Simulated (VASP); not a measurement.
Zr: single point with PBE

Crystal: Zr.

```
Zr
1.0
     5.04701    0.00000    0.00000
    -2.52351    4.37084    0.00000
     0.00000    0.00000    3.14462
Zr
3
Direct
  0.00000 0.00000 0.00000
  0.33333 0.66667 0.50000
  0.66667 0.33333 0.50000
```

This isn't the form of Zr at room conditions, which is hcp.

```yaml
Program: VASP 6.6.1
Task: single point
Functional: PBE
Potentials_or_basis: VASP PAW PBE potentials, release 64 (Zr_sv)
Cutoff: 520 eV
k_mesh: 10 × 10 × 13
Occupations: fermi-dirac, width 0.1 eV
Spin: no spin polarisation
Dipole_correction: no
Further_INCAR_settings: ALGO = Normal; EDIFF = 1e-06; NBANDS = 25
```

| Quantity | Value |
| --- | --- |
| Pressure | 0.0 GPa |
| Band gap on the k mesh | zero (bands 18 and 19 overlap by 0.55 eV) |

Levels at points of the mesh, in eV from the Fermi level:
```
           k point  band 15  band 16  band 17  band 18  band 19  band 20  band 21  band 22
(0.00, 0.00, 0.00)    -0.48    -0.48    -0.44    -0.44    -0.17     0.84     1.64     1.64
(0.50, 0.00, 0.00)    -2.87    -0.58    -0.56    -0.46     0.04     0.70     1.17     1.58
```

Wall time 120 s on 1 thread of Intel Xeon 8481C, on a shared host, peak memory 0.27 GiB.
